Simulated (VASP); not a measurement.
# Rb2Pt in VASP: single point with PBE

Aim: the single point of Rb2Pt with PBE.

All numbers are computed with VASP 6.6.1; they aren't measurements. Logs are shortened: lines on timing, memory, paths and dates and some standing lists are left out, and cuts for length are marked.

### Step 1. The cell of the first run

The typed cell holds 6 atoms: a = 5.383 Å, b = 5.417 Å, c = 11.424 Å, α = 78.01°, β = 90.47°, γ = 119.89°.

### Step 2. Single point, PBE

Contents of INCAR:

```
PREC     = Accurate       # precision mode
ENCUT    = 520            # plane-wave cutoff, eV
EDIFF    = 1E-6           # SCF threshold, eV
ISMEAR   = 0              # smearing method
SIGMA    = 0.1            # smearing width, eV
LREAL    = F              # projectors in reciprocal space
LASPH    = T              # aspherical terms in the spheres
NELM     = 60             # most SCF steps
ALGO     = Normal         # electronic algorithm
ISIF     = 2              # what is computed and relaxed
LWAVE    = F              # write WAVECAR
LCHARG   = F              # write CHGCAR
GGA      = PE             # functional
NBANDS   = 37             # bands
```

Contents of KPOINTS:

```
Automatic mesh
0
Gamma
  3 3 1
```

Contents of POSCAR:

```
Rb2Pt
1.0
    5.3828530296     -0.0037992074     -0.0197488911
   -2.6941783730      4.6691702705      0.5330357499
   -0.0520240483      1.4286721028     11.3343797059
Rb Pt
4 2
Direct
    0.8080476335      0.6112357893      0.3524529019
    0.5877732153      0.1883492270      0.9176807893
    0.1919580989      0.3887434570      0.1475979011
    0.4122449200      0.8116244973      0.5822704228
   -0.1115938041     -0.2136468262      0.0326757580
    0.1115699364      0.2136938555      0.4673222268
```

Potentials or basis: VASP PAW PBE potentials, release 64 (Rb_sv, Pt).

Command:

```sh
> cat potpaw_PBE.64/Rb_sv/POTCAR potpaw_PBE.64/Pt/POTCAR > POTCAR
> mpirun -np 1 vasp_std > vasp.out
```

OUTCAR:

```text
PREC = Accurate
   ENCUT = 520
   EDIFF = 1E-6
   ISMEAR = 0
   LREAL = F
   LASPH = T
   NELM = 60
   ISIF = 2
   GGA = PE

 ion  position               nearest neighbor table
   1  0.808  0.611  0.352-   6 3.36   6 3.37   6 3.39   5 3.55   3 3.85   3 3.86   3 3.87   4 4.02
                             4 4.02   4 4.05   2 5.73   2 5.74   2 5.77
   2  0.588  0.188  0.918-   5 3.37   5 3.37   5 3.37   3 4.02   3 4.02   3 4.05   4 4.58   4 4.97
                             4 5.07   1 5.73   1 5.74   1 5.77
   3  0.192  0.389  0.148-   5 3.36   5 3.37   5 3.39   6 3.55   1 3.85   1 3.86   1 3.87   2 4.02
                             2 4.02   2 4.05   4 5.73   4 5.74   4 5.76
   4  0.412  0.812  0.582-   6 3.37   6 3.37   6 3.37   1 4.02   1 4.02   1 4.05   2 4.58   2 4.97
                             2 5.07   3 5.73   3 5.74   3 5.76
   5  0.888  0.786  0.033-   3 3.36   3 3.37   2 3.37   2 3.37   2 3.37   3 3.39   1 3.55
   6  0.112  0.214  0.467-   1 3.36   1 3.37   4 3.37   4 3.37   4 3.37   1 3.39   3 3.55

  LATTYP: Found a triclinic cell.
 ALAT       =     5.4090777370
 B/A-ratio  =     0.9951586684
 C/A-ratio  =     2.3987341255
 COS(alpha) =     0.0060643978
 COS(beta)  =     0.4520811760
 COS(gamma) =     0.4961067440

  Lattice vectors:

 A1 = (   2.6886746566,   4.6653710631,   0.5132868588)
 A2 = (   5.3828530296,  -0.0037992074,  -0.0197488911)
 A3 = (   0.0465203319,   7.9058692308, -10.2880570972)

Analysis of symmetry for initial positions (statically):
=====================================================================
 Subroutine PRICEL returns:
 Original cell was already a primitive cell.

 Routine SETGRP: Setting up the symmetry group for a
 triclinic supercell.

 Subroutine GETGRP returns: Found  1 space group operations
 (whereof  1 operations were pure point group operations)
 out of a pool of  2 trial point group operations.

The static configuration has the point symmetry C_1 .

Analysis of symmetry for dynamics (positions and initial velocities):
=====================================================================
 Subroutine PRICEL returns:
 Original cell was already a primitive cell.

 Routine SETGRP: Setting up the symmetry group for a
 triclinic supercell.

 Subroutine GETGRP returns: Found  1 space group operations
 (whereof  1 operations were pure point group operations)
 out of a pool of  2 trial point group operations.

The dynamic configuration has the point symmetry C_1 .

[... 87 lines left out ...]
   LREAL  =      F    real-space projection
   EDIFFG = 0.1E-04   stopping-criterion for IOM
   NSW    =      0    number of steps for IOM
   IBRION =     -1    ionic relax: 0-MD 1-quasi-New 2-CG
   NFREE  =      0    steps in history (QN), initial steepest desc. (CG)
   ISIF   =      2    stress and relaxation
   ISYM   =      2    0-nonsym 1-usesym 2-fastsym
   POTIM  = 0.5000    time-step for ionic-motion
   TEBEG  =    0.0;   TEEND  =   0.0 temperature during run
   PSTRESS=    0.0 pullay stress
   NELECT =      56.0000    total number of electrons
   NUPDOWN=      -1.0000    fix difference up-down
   EMIN   =  10.00;   EMAX   =-10.00  energy-range for DOS
   EFERMI =   0.00;   METHOD = LEGACY
   ISMEAR =     0;   SIGMA  =   0.10  broadening in eV -4-tet -1-fermi 0-gaus
   EFERMI_NEDOS =   21; number of points for ismear=-14 and -15
   IALGO  =     38    algorithm
   IMIX   =      4    mixing-type and parameters
     AMIX     =   0.40;   BMIX     =  1.00
     AMIX_MAG =   1.60;   BMIX_MAG =  1.00
  volume/ion in A,a.u.               =      46.79       315.74
  Fermi-wavevector in a.u.,A,eV,Ry     =   0.956552  1.807622 12.449231  0.914993
  Thomas-Fermi vector in A             =   2.085491
   LORBIT       =      0    0 simple, 1 ext, 2 COOP (PROOUT), +10 PAW based schemes
   GGA     = PE    functional components
   LHFCALC =     F    Hartree Fock is set to
   AEXX    =    0.0000 exact exchange contribution
   IVDW    =     0    specifies the selected vdW correction
   LEPSILON=     F    determine dielectric tensor
   LRPA    =     F    only Hartree local field effects (RPA)
 non-spin polarized calculation
 Gauss-broadening in eV      SIGMA  =   0.10
  energy-cutoff  :      520.00
  volume of cell :      280.73
 maximum number of plane-waves:      7576
   NGX = 21   NGY = 21   NGZ = 43

 number of electron      55.9999999 magnetization

 Free energy of the ion-electron system (eV)
  ---------------------------------------------------
  ext. energy  EPLUGINS =         0.00000000
  ---------------------------------------------------
  free energy    TOTEN  =       -15.34989302 eV

  energy without entropy =      -15.34989302  energy(sigma->0) =      -15.34989302

 E-fermi :   0.7620     XC(G=0):  -6.9182

 val. band max:        0.2910369687   @ k =   0.0000   0.0000   0.0000
 cond. band min:       1.2463917425   @ k =   0.0000   0.0000   0.0000
 fundamental gap:      0.9553547738
 Fermi energy:         0.7620079590

 k-point     1 :       0.0000    0.0000    0.0000
  band No.  band energies     occupation
      1     -26.7664      2.00000
      2     -26.7621      2.00000
      3     -26.3985      2.00000
      4     -26.3373      2.00000
      5     -11.0439      2.00000
      6     -10.9773      2.00000
[... 189 lines left out ...]
     36       4.6117      0.00000
     37       4.9536      0.00000

------------------------ aborting loop because EDIFF is reached ----------------------------------------

  FORCE on cell =-STRESS in cart. coord.  units (eV):
  Direction    XX          YY          ZZ          XY          YZ          ZX
  --------------------------------------------------------------------------------------
  -------------------------------------------------------------------------------------
  Total        0.0377369      0.1401471      0.0579421      0.0017416     -0.0193566     -0.0379524
  in kB        0.2153726      0.7998501      0.3306885      0.0099398     -0.1104721     -0.2166024
  external PRESSURE =       0.4486370 kB  Pullay stress =       0.0000000 kB

 VOLUME and BASIS-vectors are now :
 -----------------------------------------------------------------------------
  energy-cutoff  :      520.00
  volume of cell :      280.73
      direct lattice vectors                 reciprocal lattice vectors
     5.382853030 -0.003799207 -0.019748891     0.185804664  0.108678452 -0.012845834
    -2.694178373  4.669170271  0.533035750     0.000052887  0.217328595 -0.027393519
    -0.052024048  1.428672103 11.334379706     0.000321257 -0.010031218  0.089493035

 POSITION                                       TOTAL-FORCE (eV/Angst)
 -----------------------------------------------------------------------------------
      2.68449      3.35443      4.30469         0.001219      0.004149     -0.000478
      2.60871      2.18827     10.49013        -0.001078      0.007281     -0.002606
     -0.02174      2.02525      1.87635        -0.001486     -0.003944     -0.000612
      0.00210      4.61992      7.02416         0.000754     -0.006938      0.003389
      2.66188      3.71492      0.77197         0.001093     -0.003705     -0.008380
      0.00052      1.66500      5.40851        -0.000501      0.003157      0.008687
 -----------------------------------------------------------------------------------
    total drift:                               -0.000001     -0.000002     -0.000003

  FREE ENERGIE OF THE ION-ELECTRON SYSTEM (eV)
  ---------------------------------------------------
  free  energy   TOTEN  =       -15.3498930160 eV

  energy  without entropy=      -15.3498930160  energy(sigma->0) =      -15.34989302
```

stdout:

```text
POSCAR found type information on POSCAR RbPt
 POSCAR found :  2 types and       6 ions
 scaLAPACK will be used
 LDA part: xc-table for (Slater+PW92), standard interpolation
 POSCAR, INCAR and KPOINTS ok, starting setup
 FFT: planning ... GRIDC
 FFT: planning ... GRID_SOFT
 FFT: planning ... GRID
 WAVECAR not read
 entering main loop
```

Run time: 2.2 min. Hardware: 1 thread of Intel Xeon 8259CL, shared host; peak memory 0.37 GiB.

Results:

| Property | Result |
| --- | --- |
| Free energy | -15.3499 eV |
| Pressure | 0.0 GPa |
| Largest force | 0.009 eV/Å |
| Band gap on the k mesh | 0.96 eV |

Forces in eV/Å, atoms in the order of the input:
```
Rb   0.001  0.004  0.000
Rb  -0.001  0.007 -0.003
Rb  -0.001 -0.004 -0.001
Rb   0.001 -0.007  0.003
Pt   0.001 -0.004 -0.008
Pt  -0.001  0.003  0.009
```

Levels at points of the mesh, in eV from the valence-band top:
```
           k point  band 24  band 25  band 26  band 27  band 28  band 29  band 30  band 31  band 32  band 33
(0.00, 0.00, 0.00)    -0.05    -0.04    -0.01     0.00     0.00     0.96     2.38     3.32     3.34     3.39
```

Caveat: the k points lie up to 0.57 Å⁻¹ apart; spin-orbit coupling is left out, which moves the levels of the heavy elements.
